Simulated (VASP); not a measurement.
# AgB4 in VASP: further runs

AgB4 is run at these levels: PBE; tasks: single point.

Program: VASP 6.6.1. These are calculated values, not measurements. Logs are shortened: lines on timing, memory, paths and dates and some standing lists are left out, and cuts for length are marked.

## 1. The cell of the first run

The cell holds a sheet with vacuum, 5 atoms: a = 3.062 Å, b = 3.062 Å, c = 18.000 Å, α = 90.00°, β = 90.00°, γ = 120.00°.

## 2. Single point, PBE

Input file INCAR:

```
SYSTEM = AgB4
ALGO     = Normal         ! electronic algorithm
DIPOL    = 0.5 0.5 0.500
EDIFF    = 1E-6           ! SCF threshold, eV
ENCUT    = 420            ! plane-wave cutoff, eV
GGA      = PE             ! functional
GGA_COMPAT= .FALSE.      
IDIPOL   = 3            
ISIF     = 2              ! what is computed and relaxed
ISMEAR   = 0              ! smearing method
LASPH    = .TRUE.         ! aspherical terms in the spheres
LCHARG   = .TRUE.         ! write CHGCAR
LDIPOL   = .TRUE.       
LELF     = .TRUE.         ! ELF
LREAL    = .FALSE.        ! projectors in reciprocal space
LVACPOTAV= .TRUE.       
LVHAR    = .TRUE.       
LWAVE    = .FALSE.        ! write WAVECAR
NBANDS   = 20             ! bands
NELM     = 120            ! most SCF steps
NELMDL   = -8           
PREC     = Accurate       ! precision mode
SIGMA    = 0.1            ! smearing width, eV
```

Input file KPOINTS:

```
k-points
0
G
  6 6 1
  0 0 0
```

Input file POSCAR:

```
AgB4
1.0
    3.0618852500      0.0000000000      0.0000000000
   -1.5309426200      2.6516704100      0.0000000000
    0.0000000000      0.0000000000     18.0000000000
Ag B
1 4
Direct
    0.0000000000      0.0000000000      0.5000000000
    0.3333333300      0.6666666700      0.4122040100
    0.6666666700      0.3333333300      0.4122040100
    0.3333333300      0.6666666700      0.5877959900
    0.6666666700      0.3333333300      0.5877959900
```

Potentials or basis: VASP PAW PBE potentials, release 64 (Ag, B).

Started as:

```sh
$ cat potpaw_PBE.64/Ag/POTCAR potpaw_PBE.64/B/POTCAR > POTCAR
$ mpirun -np 1 vasp_std > vasp.out
```

OUTCAR:

```text
SYSTEM = AgB4
   EDIFF = 1E-6
   ENCUT = 420
   GGA = PE
   ISIF = 2
   ISMEAR = 0
   LASPH = .TRUE.
   LREAL = .FALSE.
   NELM = 120
   NELMDL = -8
   PREC = Accurate

 ion  position               nearest neighbor table
   1  0.000  0.000  0.500-   2 2.37   3 2.37   4 2.37   5 2.37   2 2.37   3 2.37   4 2.37   5 2.37
                             3 2.37   2 2.37   5 2.37   4 2.37
   2  0.333  0.667  0.412-   3 1.77   3 1.77   3 1.77   1 2.37   1 2.37   1 2.37
   3  0.667  0.333  0.412-   2 1.77   2 1.77   2 1.77   1 2.37   1 2.37   1 2.37
   4  0.333  0.667  0.588-   5 1.77   5 1.77   5 1.77   1 2.37   1 2.37   1 2.37
   5  0.667  0.333  0.588-   4 1.77   4 1.77   4 1.77   1 2.37   1 2.37   1 2.37

  LATTYP: Found a hexagonal cell.
 ALAT       =     3.0618852500
 C/A-ratio  =     5.8787310857

  Lattice vectors:

 A1 = (   3.0618852500,   0.0000000000,   0.0000000000)
 A2 = (  -1.5309426200,   2.6516704100,   0.0000000000)
 A3 = (   0.0000000000,   0.0000000000,  18.0000000000)

Analysis of symmetry for initial positions (statically):
=====================================================================
 Subroutine PRICEL returns:
 Original cell was already a primitive cell.

 Routine SETGRP: Setting up the symmetry group for a
 hexagonal supercell.

 Subroutine GETGRP returns: Found 24 space group operations
 (whereof 24 operations were pure point group operations)
 out of a pool of 24 trial point group operations.

The static configuration has the point symmetry D_6h.

Analysis of symmetry for dynamics (positions and initial velocities):
=====================================================================
 Subroutine PRICEL returns:
 Original cell was already a primitive cell.

 Routine SETGRP: Setting up the symmetry group for a
 hexagonal supercell.

 Subroutine GETGRP returns: Found 24 space group operations
 (whereof 24 operations were pure point group operations)
 out of a pool of 24 trial point group operations.

The dynamic configuration has the point symmetry D_6h.

 Subroutine INISYM returns: Found 24 space group operations
 (whereof 24 operations are pure point group operations),
 and found     1 'primitive' translations

----------------------------------------------------------------------------------------

                                     Primitive cell

  volume of cell :     146.1440

  direct lattice vectors                    reciprocal lattice vectors
     3.061885250  0.000000000  0.000000000     0.326596171  0.188560387  0.000000000
    -1.530942620  2.651670410  0.000000000     0.000000000  0.377120775  0.000000000
     0.000000000  0.000000000 18.000000000     0.000000000  0.000000000  0.055555556

  length of vectors
     3.061885250  3.061885248 18.000000000     0.377120775  0.377120775  0.055555556

  position of ions in fractional coordinates (direct lattice)
     0.000000000  0.000000000  0.500000000
     0.333333330  0.666666670  0.412204010
     0.666666670  0.333333330  0.412204010
     0.333333330  0.666666670  0.587795990
     0.666666670  0.333333330  0.587795990

  ion indices of the primitive-cell ions
   primitive index   ion index
                 1           1
                 2           2
                 3           3
                 4           4
                 5           5

----------------------------------------------------------------------------------------

 KPOINTS: k-points

Automatic generation of k-mesh.
 Grid dimensions read from file:
 generate k-points for:    6    6    1

 Generating k-lattice:

  Cartesian coordinates                     Fractional coordinates (reciprocal lattice)
     0.054432695  0.031426731  0.000000000     0.166666667  0.000000000  0.000000000
     0.000000000  0.062853462  0.000000000     0.000000000  0.166666667  0.000000000
     0.000000000  0.000000000  0.055555556     0.000000000  0.000000000  1.000000000

  Length of vectors
     0.062853462  0.062853462  0.055555556

  Shift w.r.t. Gamma in fractional coordinates (k-lattice)
     0.000000000  0.000000000  0.000000000

 Subroutine IBZKPT returns following result:
 ===========================================

 Found      7 irreducible k-points:

 Following reciprocal coordinates:
            Coordinates               Weight
  0.000000  0.000000  0.000000      1.000000
  0.166667 -0.000000  0.000000      6.000000
  0.333333 -0.000000  0.000000      6.000000
  0.500000 -0.000000  0.000000      3.000000
  0.166667  0.166667  0.000000      6.000000
  0.333333  0.166667  0.000000     12.000000
  0.333333  0.333333  0.000000      2.000000
   k-points           NKPTS =      7   k-points in BZ     NKDIM =      7   number of bands    NBANDS=     20
   number of dos      NEDOS =    301   number of ions     NIONS =      5
   total plane-waves  NPLWV =  48000
   dimension x,y,z NGX =    20 NGY =   20 NGZ =  120
   dimension x,y,z NGXF=    40 NGYF=   40 NGZF=  240
   ions per type =               1   4
   NGX,Y,Z   is equivalent  to a cutoff of  10.86, 10.86, 11.08 a.u.
   NGXF,Y,Z  is equivalent  to a cutoff of  21.72, 21.72, 22.17 a.u.
 SYSTEM =  AgB4
   PREC   = accura    normal or accurate (medium, high low for compatibility)
   ISTART =      0    job   : 0-new  1-cont  2-samecut
   ICHARG =      2    charge: 1-file 2-atom 10-const
   ISPIN  =      1    spin polarized calculation?
   LNONCOLLINEAR =      F non collinear calculations
   LSORBIT =      F    spin-orbit coupling
   LASPH  =      T    aspherical Exc in radial PAW
   ENCUT  =  420.0 eV  30.87 Ry    5.56 a.u.   5.12  5.12 30.08*2*pi/ulx,y,z
   NELM   =    120;   NELMIN=  2; NELMDL= -8     # of ELM steps
   EDIFF  = 0.1E-05   stopping-criterion for ELM
   LREAL  =      F    real-space projection
   EDIFFG = 0.1E-04   stopping-criterion for IOM
   NSW    =      0    number of steps for IOM
   IBRION =     -1    ionic relax: 0-MD 1-quasi-New 2-CG
   NFREE  =      0    steps in history (QN), initial steepest desc. (CG)
   ISIF   =      2    stress and relaxation
   ISYM   =      2    0-nonsym 1-usesym 2-fastsym
   POTIM  = 0.5000    time-step for ionic-motion
   TEBEG  =    0.0;   TEEND  =   0.0 temperature during run
   PSTRESS=    0.0 pullay stress
   NELECT =      23.0000    total number of electrons
   NUPDOWN=      -1.0000    fix difference up-down
   EMIN   =  10.00;   EMAX   =-10.00  energy-range for DOS
   EFERMI =   0.00;   METHOD = LEGACY
   ISMEAR =     0;   SIGMA  =   0.10  broadening in eV -4-tet -1-fermi 0-gaus
   EFERMI_NEDOS =   21; number of points for ismear=-14 and -15
   IALGO  =     38    algorithm
   IMIX   =      4    mixing-type and parameters
     AMIX     =   0.40;   BMIX     =  1.00
     AMIX_MAG =   1.60;   BMIX_MAG =  1.00
  volume/ion in A,a.u.               =      29.23       197.25
  Fermi-wavevector in a.u.,A,eV,Ry     =   0.883874  1.670280 10.629328  0.781234
  Thomas-Fermi vector in A             =   2.004699
   LORBIT       =      0    0 simple, 1 ext, 2 COOP (PROOUT), +10 PAW based schemes
   GGA     = PE    functional components
   LHFCALC =     F    Hartree Fock is set to
   AEXX    =    0.0000 exact exchange contribution
   IVDW    =     0    specifies the selected vdW correction
   LEPSILON=     F    determine dielectric tensor
   LRPA    =     F    only Hartree local field effects (RPA)
 non-spin polarized calculation
 Gauss-broadening in eV      SIGMA  =   0.10
  energy-cutoff  :      420.00
  volume of cell :      146.14
 maximum number of plane-waves:      2863
   NGX = 11   NGY = 11   NGZ = 61

 number of electron      22.9999995 magnetization

 dipolmoment           0.000000      0.000000     -0.000000 electrons x Angstroem

 Free energy of the ion-electron system (eV)
  ---------------------------------------------------
  ext. energy  EPLUGINS =         0.00000000
  ---------------------------------------------------
  free energy    TOTEN  =       -24.93636499 eV

  energy without entropy =      -24.92825923  energy(sigma->0) =      -24.93231211

 E-fermi :  -1.9014     XC(G=0):  -4.4873

 val. band max:       -1.9066812359   @ k =   0.5000  -0.0000   0.0000
 cond. band min:      -1.7894109447   @ k =   0.3333  -0.0000   0.0000
 fundamental gap:      0.1172702912
 Fermi energy:        -1.9014091448

 k-point     1 :       0.0000    0.0000    0.0000
  band No.  band energies     occupation
      1     -14.6497      2.00000
      2     -12.7307      2.00000
      3      -9.1605      2.00000
      4      -8.2887      2.00000
      5      -8.2887      2.00000
      6      -7.5097      2.00000
[... 12 lines left out ...]
     19       4.8582      0.00000
     20       6.2758      0.00000

 k-point     2 :       0.1667   -0.0000    0.0000
  band No.  band energies     occupation
      1     -14.1262      2.00000
      2     -12.4875      2.00000
      3      -8.8558      2.00000
      4      -8.5964      2.00000
      5      -7.9625      2.00000
      6      -7.8260      2.00000
[... 12 lines left out ...]
     19       5.9845      0.00000
     20       6.8564      0.00000

 k-point     3 :       0.3333   -0.0000    0.0000
  band No.  band energies     occupation
      1     -12.6825      2.00000
      2     -11.8908      2.00000
      3      -9.4611      2.00000
      4      -8.2860      2.00000
      5      -8.2186      2.00000
      6      -8.2103      2.00000
[... 12 lines left out ...]
     19       6.1451      0.00000
     20       6.8341      0.00000

 k-point     4 :       0.5000   -0.0000    0.0000
  band No.  band energies     occupation
      1     -11.4955      2.00000
      2     -11.0360      2.00000
      3     -10.4676      2.00000
      4      -8.5170      2.00000
      5      -8.5104      2.00000
      6      -8.4188      2.00000
[... 12 lines left out ...]
     19       8.5233      0.00000
     20       8.8360      0.00000

 k-point     5 :       0.1667    0.1667    0.0000
  band No.  band energies     occupation
      1     -13.1353      2.00000
      2     -12.0497      2.00000
      3      -9.1571      2.00000
      4      -8.4378      2.00000
      5      -8.3635      2.00000
      6      -7.8673      2.00000
[... 12 lines left out ...]
     19       6.2988      0.00000
     20       6.7653      0.00000

 k-point     6 :       0.3333    0.1667    0.0000
  band No.  band energies     occupation
      1     -11.4170      2.00000
      2     -11.4014      2.00000
      3      -9.8729      2.00000
      4      -9.3646      2.00000
      5      -8.3217      2.00000
      6      -7.5092      2.00000
[... 12 lines left out ...]
     19       7.4605      0.00000
     20       7.7798      0.00000

 k-point     7 :       0.3333    0.3333    0.0000
  band No.  band energies     occupation
      1     -10.5430      2.00000
      2     -10.5430      2.00000
      3     -10.1148      2.00000
      4     -10.1148      2.00000
      5      -8.8033      2.00000
      6      -6.6797      2.00000
[... 12 lines left out ...]
     19       8.5937      0.00000
     20       9.7005      0.00000

------------------------ aborting loop because EDIFF is reached ----------------------------------------

  FORCE on cell =-STRESS in cart. coord.  units (eV):
  Direction    XX          YY          ZZ          XY          YZ          ZX
  --------------------------------------------------------------------------------------
  -------------------------------------------------------------------------------------
  Total        1.1776961      1.1776961      8.0917266      0.0000000      0.0000000      0.0000000
  in kB       12.9110881     12.9110881     88.7096413      0.0000000      0.0000000      0.0000000
  external PRESSURE =      38.1772725 kB  Pullay stress =       0.0000000 kB

 VOLUME and BASIS-vectors are now :
 -----------------------------------------------------------------------------
  energy-cutoff  :      420.00
  volume of cell :      146.14
      direct lattice vectors                 reciprocal lattice vectors
     3.061885250  0.000000000  0.000000000     0.326596171  0.188560387  0.000000000
    -1.530942620  2.651670410  0.000000000     0.000000000  0.377120775  0.000000000
     0.000000000  0.000000000 18.000000000     0.000000000  0.000000000  0.055555556

 POSITION                                       TOTAL-FORCE (eV/Angst)
 -----------------------------------------------------------------------------------
      0.00000      0.00000      9.00000        -0.000000     -0.000000      0.000000
     -0.00000      1.76778      7.41967        -0.000000     -0.000000     -1.285717
      1.53094      0.88389      7.41967         0.000000     -0.000000     -1.285717
     -0.00000      1.76778     10.58033        -0.000000      0.000000      1.285717
      1.53094      0.88389     10.58033         0.000000     -0.000000      1.285717
 -----------------------------------------------------------------------------------
    total drift:                               -0.000000      0.000000     -0.000000

  FREE ENERGIE OF THE ION-ELECTRON SYSTEM (eV)
  ---------------------------------------------------
  free  energy   TOTEN  =       -24.9363649939 eV

  energy  without entropy=      -24.9282592346  energy(sigma->0) =      -24.93231211

 vacuum level on the upper side and lower side of the slab         4.037         4.037
```

Run time: 27 s. Hardware: 1 thread of Intel Xeon Platinum 8259CL at 2.50GHz (Skylake/Cascade Lake), shared host; peak memory 0.21 GiB.

Results:

```yaml
Free_energy: -24.9364 eV
Largest_force: 1.286 eV/Å
```

Forces on the atoms (eV/Å):
```
Ag   0.000  0.000  0.000
B    0.000  0.000 -1.286
B    0.000  0.000 -1.286
B    0.000  0.000  1.286
B    0.000  0.000  1.286
```

Levels at points of the mesh, in eV from the Fermi level:
| k point | band 7 | band 8 | band 9 | band 10 | band 11 | band 12 | band 13 | band 14 | band 15 | band 16 |
| --- | --- | --- | --- | --- | --- | --- | --- | --- | --- | --- |
| (0.00, 0.00, 0.00) | -5.61 | -3.46 | -2.09 | 0.57 | 0.57 | 1.31 | 1.31 | 5.30 | 5.71 | 6.28 |
| (0.50, 0.00, 0.00) | -4.70 | -3.71 | -3.36 | -2.19 | -1.23 | -0.01 | 2.43 | 3.22 | 3.82 | 6.42 |

Caveat: the k points lie up to 0.39 Å⁻¹ apart.

## 3. Single point, PBE

Input file INCAR:

```
  PREC = Accurate
  ENCUT = 420
  EDIFF = 1E-6
  ISMEAR = 0
  SIGMA = 0.1
  LREAL = False
  LASPH = True
  NELM = 120
  ALGO = Normal
  ISIF = 2
  LWAVE = False
  LCHARG = False
  LDIPOL = True
  IDIPOL = 3
  DIPOL = 0.5 0.5 0.500
  GGA = PE
  NBANDS = 20
  GGA_COMPAT = False
  NELMDL = -8
```

Input file KPOINTS:

```
regular mesh
0
Gamma
  6 6 1
```

POSCAR is that of step 2.

Potentials or basis: VASP PAW PBE potentials, release 64 (Ag, B).

Started as:

```sh
$ cat potpaw_PBE.64/Ag/POTCAR potpaw_PBE.64/B/POTCAR > POTCAR
$ mpirun -np 1 vasp_std > vasp.out
```

Run time: 27 s. Hardware: 1 thread of Intel Xeon Platinum 8259CL at 2.50GHz (Skylake/Cascade Lake), shared host; peak memory 0.21 GiB.

It converged, with:

```
Free energy   : -24.9364 eV
Largest force : 1.286 eV/Å
```

Forces in eV/Å, atoms in the order of the input:
```
Ag   0.000  0.000  0.000
B    0.000  0.000 -1.286
B    0.000  0.000 -1.286
B    0.000  0.000  1.286
B    0.000  0.000  1.286
```

Levels at points of the mesh, in eV from the Fermi level:
| k point | band 8 | band 9 | band 10 | band 11 | band 12 | band 13 | band 14 | band 15 |
| --- | --- | --- | --- | --- | --- | --- | --- | --- |
| (0.00, 0.00, 0.00) | -3.46 | -2.09 | 0.57 | 0.57 | 1.31 | 1.31 | 5.30 | 5.71 |
| (0.50, 0.00, 0.00) | -3.71 | -3.36 | -2.19 | -1.23 | -0.01 | 2.43 | 3.22 | 3.82 |

Caveat: the k points lie up to 0.39 Å⁻¹ apart.

## 4. Single point, PBE

This run uses another cell than the first one, of 46.67 Å³/atom, 1.597 times its volume.

Input file INCAR:

```
PREC = Accurate ; ENCUT = 420
EDIFF = 1E-6 ; ISMEAR = 0
SIGMA = 0.1 ; LREAL = F
LASPH = T ; NELM = 120
ALGO = Normal ; ISIF = 2
LWAVE = F ; LCHARG = T
LDIPOL = T ; IDIPOL = 3
DIPOL = 0.5 0.5 0.299 ; GGA = PE
LELF = T ; LVHAR = T
LVACPOTAV = T ; NBANDS = 20
GGA_COMPAT = F ; NELMDL = -8
```

Input file KPOINTS:

```
Automatic mesh
0
Gamma
  6 6 1
```

Input file POSCAR:

```
AgB4
1.0
    2.9909601807     -0.0000000028      0.0000000000
   -1.4954800879      2.5902474996      0.0000000000
    0.0000000000      0.0000000000     30.1213112800
Ag B
1 4
Direct
    0.0000000000      0.0000000000      0.2987917729
    0.3333333333      0.6666666667      0.2346299940
    0.6666666667      0.3333333333      0.2346299940
    0.3333333333      0.6666666667      0.3629535518
    0.6666666667      0.3333333333      0.3629535518
```

Started as:

```sh
$ cat potpaw_PBE.64/Ag/POTCAR potpaw_PBE.64/B/POTCAR > POTCAR
$ mpirun -np 1 vasp_std > vasp.out
```

It took 55 s on 1 thread of Intel Xeon Platinum 8259CL at 2.50GHz (Skylake/Cascade Lake), shared host; peak memory 0.26 GiB.

Results (log left out):

| Quantity | Value |
| --- | --- |
| Free energy | -25.7085 eV |

Levels at points of the mesh, in eV from the Fermi level:
```
           k point  band 7  band 8  band 9  band 10  band 11  band 12  band 13  band 14  band 15  band 16
(0.00, 0.00, 0.00)   -4.26   -3.99   -2.72     1.42     1.42     1.64     1.64     4.30     5.36     5.72
(0.50, 0.00, 0.00)   -3.76   -3.48   -3.12    -1.20    -0.75    -0.30     2.61     2.63     3.64     7.39
```

Caveat: the k points lie up to 0.40 Å⁻¹ apart.
